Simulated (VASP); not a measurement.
# Li (Im-3m) in VASP: further runs, part 2 of 2

VASP 6.6.1. The steps go on from the part before.

## Step 4: Vibrations by perturbation theory, PBE

File INCAR:

```
SYSTEM = Li
  ALGO = Normal
  EDIFF = 1E-8
  ENCUT = 520
  GGA = PE
  IBRION = 8
  ISIF = 2
  ISMEAR = -1
  LASPH = .TRUE.
  LCHARG = .FALSE.
  LREAL = .FALSE.
  LWAVE = .FALSE.
  NBANDS = 8
  NELM = 100
  NSW = 1
  PREC = Accurate
  SIGMA = 0.05
```

File KPOINTS:

```
k-points
0
G
  8 8 8
  0 0 0
```

File POSCAR:

```
Li
1.0
   -1.7546500000      1.7546500000      1.7546500000
    1.7546500000     -1.7546500000      1.7546500000
    1.7546500000      1.7546500000     -1.7546500000
Li
1
Direct
    0.0000000000      0.0000000000      0.0000000000
```

Potentials or basis: VASP PAW PBE potentials, release 64 (Li_sv).

The run is started by

```
$ cat potpaw_PBE.64/Li_sv/POTCAR > POTCAR
$ mpirun -np 1 vasp_std > vasp.out
```

OUTCAR:

```text
SYSTEM = Li
   EDIFF = 1E-8
   ENCUT = 520
   GGA = PE
   IBRION = 8
   ISIF = 2
   ISMEAR = -1
   LASPH = .TRUE.
   LREAL = .FALSE.
   NELM = 100
   NSW = 1
   PREC = Accurate

 ion  position               nearest neighbor table
   1  0.000  0.000  0.000-

  LATTYP: Found a body centered cubic cell.
 ALAT       =     3.5093000000

  Lattice vectors:

 A1 = (  -1.7546500000,   1.7546500000,   1.7546500000)
 A2 = (   1.7546500000,  -1.7546500000,   1.7546500000)
 A3 = (   1.7546500000,   1.7546500000,  -1.7546500000)

Analysis of symmetry for initial positions (statically):
=====================================================================
 Subroutine PRICEL returns:
 Original cell was already a primitive cell.

 Routine SETGRP: Setting up the symmetry group for a
 body centered cubic supercell.

 Subroutine GETGRP returns: Found 48 space group operations
 (whereof 48 operations were pure point group operations)
 out of a pool of 48 trial point group operations.

The static configuration has the point symmetry O_h .

Analysis of symmetry for dynamics (positions and initial velocities):
=====================================================================
 Subroutine PRICEL returns:
 Original cell was already a primitive cell.

 Routine SETGRP: Setting up the symmetry group for a
 body centered cubic supercell.

[... 436 lines left out ...]
  energy-cutoff  :      520.00
  volume of cell :       21.61
      direct lattice vectors                 reciprocal lattice vectors
    -1.754650000  1.754650000  1.754650000     0.000000000  0.284957114  0.284957114
     1.754650000 -1.754650000  1.754650000     0.284957114  0.000000000  0.284957114
     1.754650000  1.754650000 -1.754650000     0.284957114  0.284957114  0.000000000

 POSITION                                       TOTAL-FORCE (eV/Angst)
 -----------------------------------------------------------------------------------
      0.00000      0.00000      0.00000         0.000000     -0.000000     -0.000000
 -----------------------------------------------------------------------------------
    total drift:                               -0.000000      0.000000     -0.000000

  FREE ENERGIE OF THE ION-ELECTRON SYSTEM (eV)
  ---------------------------------------------------
  free  energy   TOTEN  =        -1.8935842026 eV

  energy  without entropy=       -1.8859880926  energy(sigma->0) =       -1.88978615

[... ionic steps 2 to 3 ...]

--------------------------------------- Ionic step        4  -------------------------------------------

 Free energy of the ion-electron system (eV)
  ---------------------------------------------------
  ---------------------------------------------------
  free energy    TOTEN  =        -0.18778309 eV

  energy without entropy =       -0.18778309

------------------------ aborting loop because EDIFF is reached ----------------------------------------

 INTERNAL STRAIN TENSOR  FOR ION    1  DIRECTION 1   (eV/Angst):
 -----------------------------------------------------------------------------
     0.00546 -0.00000 -0.00000
     0.00000  0.00613 -0.00000
    -0.00000 -0.00000  0.00613

 INTERNAL STRAIN TENSOR FOR ION    1 for displacements in x,y,z  (eV/Angst):
          X           Y           Z          XY          YZ          ZX
  --------------------------------------------------------------------------------
  x     0.00000     0.00000     0.00000     0.00000     0.00000     0.00000
  y     0.00000     0.00000     0.00000     0.00000     0.00000     0.00000
  z     0.00000     0.00000     0.00000     0.00000     0.00000     0.00000

 SECOND DERIVATIVES (NOT SYMMETRIZED)
 ------------------------------------
               1X          1Y          1Z
  1X     0.065854    0.000000    0.000000
  1Y     0.000000    0.065854    0.000000
  1Z     0.000000    0.000000    0.065854

 Eigenvectors and eigenvalues of the dynamical matrix
 ----------------------------------------------------

   1 f/i=    1.515249 THz     9.520588 2PiTHz   50.543256 cm-1     6.266562 meV
             X         Y         Z           dx          dy          dz
      0.000000  0.000000  0.000000     1.000000    0.000000    0.000000

   2 f/i=    1.515249 THz     9.520588 2PiTHz   50.543256 cm-1     6.266562 meV
             X         Y         Z           dx          dy          dz
      0.000000  0.000000  0.000000     0.000000    1.000000    0.000000

   3 f/i=    1.515249 THz     9.520588 2PiTHz   50.543256 cm-1     6.266562 meV
             X         Y         Z           dx          dy          dz
      0.000000  0.000000  0.000000     0.000000    0.000000    1.000000

--------------------------------------------------------------------------------------------------------

 ELASTIC MODULI CONTR FROM IONIC RELAXATION (kBar)
 Direction    XX          YY          ZZ          XY          YZ          ZX
 --------------------------------------------------------------------------------
 XX           0.0000      0.0000      0.0000      0.0000      0.0000      0.0000
 YY           0.0000      0.0000      0.0000      0.0000      0.0000      0.0000
 ZZ           0.0000      0.0000      0.0000      0.0000      0.0000      0.0000
 XY           0.0000      0.0000      0.0000      0.0000      0.0000      0.0000
 YZ           0.0000      0.0000      0.0000      0.0000      0.0000      0.0000
 ZX           0.0000      0.0000      0.0000      0.0000      0.0000      0.0000
 --------------------------------------------------------------------------------
```

stdout:

```text
POSCAR found type information on POSCAR Li
 POSCAR found :  1 types and       1 ions
 scaLAPACK will be used
 LDA part: xc-table for (Slater+PW92), standard interpolation
 POSCAR, INCAR and KPOINTS ok, starting setup
 FFT: planning ... GRIDC
 FFT: planning ... GRID_SOFT
 FFT: planning ... GRID
 WAVECAR not read
 entering main loop
 Linear response reoptimize wavefunctions to high precision
 Linear response DOF=           1
 Linear response progress:
 first order change of Fermi-energy  -0.11380E-03
 force on displaced ion       1 direction 1 :   0.066   0.000   0.000
 Linear response finished
```

Wall time 13 s (1 thread of Intel Xeon Platinum 8488C (Sapphire Rapids), shared host); peak memory 0.13 GiB.

Caveat: the cutoff is under 1.25 times the usual one of these potentials, so pressure, stress and relaxed cells hold a basis-set (Pulay) error; some modes are imaginary.

## Step 5: Elastic constants, PBEsol

File INCAR:

```
SYSTEM = Li
ALGO = Normal ; EDIFF = 1E-8
ENCUT = 600 ; GGA = PS
IBRION = 6 ; ISIF = 3
ISMEAR = -1 ; LASPH = .TRUE.
LCHARG = .TRUE. ; LREAL = .FALSE.
LWAVE = .FALSE. ; NELM = 60
NFREE = 2 ; NSW = 1
POTIM = 0.015 ; PREC = Accurate
SIGMA = 0.05
```

KPOINTS is that of step 4.

POSCAR is that of step 4.

The run is started by

```
$ cat potpaw_PBE.64/Li_sv/POTCAR > POTCAR
$ mpirun -np 1 vasp_std > vasp.out
```

Wall time 53 s (1 thread of Intel Xeon 6975P-C, shared host); peak memory 0.16 GiB.

Results (log left out):

```yaml
Elastic_constants_C11_C12_C44: 5, 13, -8 GPa
Voigt_bulk_modulus: 10 GPa
```

Elastic tensor in Voigt notation (GPa, in the Cartesian axes of the cell as first typed):
```
 5 13 13  0  0  0
13  5 13  0  0  0
13 13  5  0  0  0
 0  0  0 -8  0  0
 0  0  0  0 -8  0
 0  0  0  0  0 -8
```

Clamped-ion elastic tensor (GPa):
```
 5 13 13  0  0  0
13  5 13  0  0  0
13 13  5  0  0  0
 0  0  0 -8  0  0
 0  0  0  0 -8  0
 0  0  0  0  0 -8
```

Note on the elastic constants: the cell is under a tension of 0.87 GPa (a pressure of −0.87 GPa), the mean of the first three numbers on the first "in kB" line of OUTCAR. VASP's IBRION = 6 tables leave the pressure out of the nine constants of the upper-left block (C11, C12, …, C33). This is a convention, and it matters only for a stressed cell: the moduli and the test of stability need the slopes of stress against strain, which include it. So 0.87 GPa was taken from those nine, and the others, such as C44, are unchanged. That makes C11 5 GPa in place of 6, and the Voigt bulk modulus 10 GPa in place of 11.

Caveat: the cutoff is under 1.25 times the usual one of these potentials, so pressure, stress and relaxed cells hold a basis-set (Pulay) error; the elastic tensor has a negative eigenvalue, so either the cell is unstable as it stands or the mesh is too thin; the PAW data sets were made with another functional, which shifts forces and pressure a little.

## Step 6: Density of states, PBEsol

POSCAR is that of step 5.

File INCAR.step1:

```
SYSTEM = Li
  PREC = Accurate
  ENCUT = 520
  EDIFF = 1E-6
  ISMEAR = -1
  SIGMA = 0.05
  LREAL = .False.
  LASPH = .True.
  NELM = 80
  ALGO = Normal
  ISIF = 2
  LWAVE = .False.
  LCHARG = .True.
  GGA = PS
  NBANDS = 8
```

File KPOINTS.step1:

```
Automatic mesh
0
Gamma
  6 6 6
  0 0 0
```

File INCAR.step2:

```
SYSTEM = Li
  PREC = Accurate
  ENCUT = 520
  EDIFF = 1E-6
  ISMEAR = -5
  SIGMA = 0.05
  LREAL = .False.
  LASPH = .True.
  NELM = 80
  ALGO = Normal
  ISIF = 2
  LWAVE = .False.
  LCHARG = .False.
  GGA = PS
  LORBIT = 11
  NBANDS = 8
  NEDOS = 2001
  ICHARG = 11
```

File KPOINTS.step2:

```
Automatic mesh
0
Gamma
  9 9 9
  0 0 0
```

Potentials or basis: VASP PAW PBE potentials, release 64 (Li_sv).

The run is started by

```
$ cat potpaw_PBE.64/Li_sv/POTCAR > POTCAR
$ cp INCAR.step1 INCAR
$ cp KPOINTS.step1 KPOINTS
$ mpirun -np 1 vasp_std > vasp.out
$ cp INCAR.step2 INCAR
$ cp KPOINTS.step2 KPOINTS
$ mpirun -np 1 vasp_std > vasp.out
```

Wall time 4.6 s (1 thread of Intel Xeon 6975P-C, shared host); peak memory 0.13 GiB.

Results (log left out):

| Quantity | Value |
| --- | --- |
| Valence electrons inside the program's atomic spheres | Li 2.07 |

Levels at points of the mesh, in eV from the Fermi level:
```
           k point  band 1  band 2  band 3  band 4  band 5  band 6
(0.00, 0.00, 0.00)  -46.07   -3.51   13.94   13.94   13.94   18.53
```

Caveat: the k points lie up to 0.42 Å⁻¹ apart; the cutoff is under 1.25 times the usual one of these potentials, so pressure, stress and relaxed cells hold a basis-set (Pulay) error; the PAW data sets were made with another functional, which shifts forces and pressure a little; tetrahedron occupations give inexact forces and stress in metals.

## Step 7: Density of states, RPBE

POSCAR is that of step 6.

File INCAR.step1:

```
SYSTEM = Li
PREC = Accurate
ENCUT = 520
EDIFF = 1E-6
ISMEAR = -1
SIGMA = 0.05
LREAL = .False.
LASPH = .True.
NELM = 100
ALGO = Normal
ISIF = 2
LWAVE = .False.
LCHARG = .True.
GGA = RP
NBANDS = 8
```

File KPOINTS.step1:

```
regular mesh
0
Gamma
  6 6 6
  0 0 0
```

File INCAR.step2:

```
SYSTEM = Li
PREC = Accurate
ENCUT = 520
EDIFF = 1E-6
ISMEAR = -5
SIGMA = 0.05
LREAL = .False.
LASPH = .True.
NELM = 100
ALGO = Normal
ISIF = 2
LWAVE = .False.
LCHARG = .False.
GGA = RP
LORBIT = 11
NBANDS = 8
NEDOS = 1001
ICHARG = 11
```

File KPOINTS.step2:

```
regular mesh
0
Gamma
  9 9 9
  0 0 0
```

The run is started by

```
$ cat potpaw_PBE.64/Li_sv/POTCAR > POTCAR
$ cp INCAR.step1 INCAR
$ cp KPOINTS.step1 KPOINTS
$ mpirun -np 1 vasp_std > vasp.out
$ cp INCAR.step2 INCAR
$ cp KPOINTS.step2 KPOINTS
$ mpirun -np 1 vasp_std > vasp.out
```

It took 4.3 s on 1 thread of Intel Xeon 6975P-C, shared host; peak memory 0.13 GiB.

Results (log left out):

```yaml
Valence_electrons_inside_the_program's_atomic_spheres: Li 2.06
```

Levels at points of the mesh, in eV from the Fermi level:
```tsv
k point	band 1	band 2	band 3	band 4	band 5
(0.00, 0.00, 0.00)	-46.88	-3.53	14.14	14.14	14.14
```

Caveat: the k points lie up to 0.42 Å⁻¹ apart; the cutoff is under 1.25 times the usual one of these potentials, so pressure, stress and relaxed cells hold a basis-set (Pulay) error; the PAW data sets were made with another functional, which shifts forces and pressure a little; tetrahedron occupations give inexact forces and stress in metals.
